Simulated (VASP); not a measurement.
BaTe:

```xyz
4
Lattice="5.9722 0.0000 0.0000 -2.9861 5.1721 0.0000 0.0000 0.0000 6.8944" Properties=species:S:1:pos:R:3 pbc="T T T"
Ba    0.0000    3.4480   -0.4309
Ba    2.9861    1.7240    3.0163
Te    0.0000    3.4480    3.0163
Te    2.9861    1.7240    6.4635
```

This cell differs from its parent crystal: uniaxial z strain -1.6%.

Base run:

```yaml
Program: VASP 6.6.1
Functional: PBE
Potentials_or_basis: VASP PAW PBE potentials, release 64 (Ba_sv, Te)
Cutoff: 520 eV
k_mesh: 6 × 6 × 4
Occupations: fermi-dirac, width 0.02 eV
Spin: no spin polarisation
```

Its results: band gap on the k mesh 1.83 eV (least direct gap 2.15 eV); pressure 0.7 GPa.

Question: The run is repeated on the same cell with these changes: functional from PBE to r2SCAN; occupations from fermi-dirac, width 0.02 eV to gaussian, width 0.01 eV. What comes out?

Answer: Band gap on the k mesh 2.19 eV (least direct gap 2.51 eV); pressure 0.7 GPa.

Caveats: the structure was generated, so it needn't be the stable form of BaTe; spin-orbit coupling is left out, which moves the levels of the heavy elements; the PAW data sets were made with another functional, which shifts forces and pressure a little (at least some runs).

A k mesh can miss the band edges.

Wall times with 4 atoms in the input: PBE single point, 6.6 min; r2SCAN single point, 29 min. They ran on one MPI rank of AMD EPYC 7571. Launch command: `mpirun -np 1 vasp_std > vasp.out`. Each time covers all that its run computed. The hosts were shared with other jobs, which can slow a run.
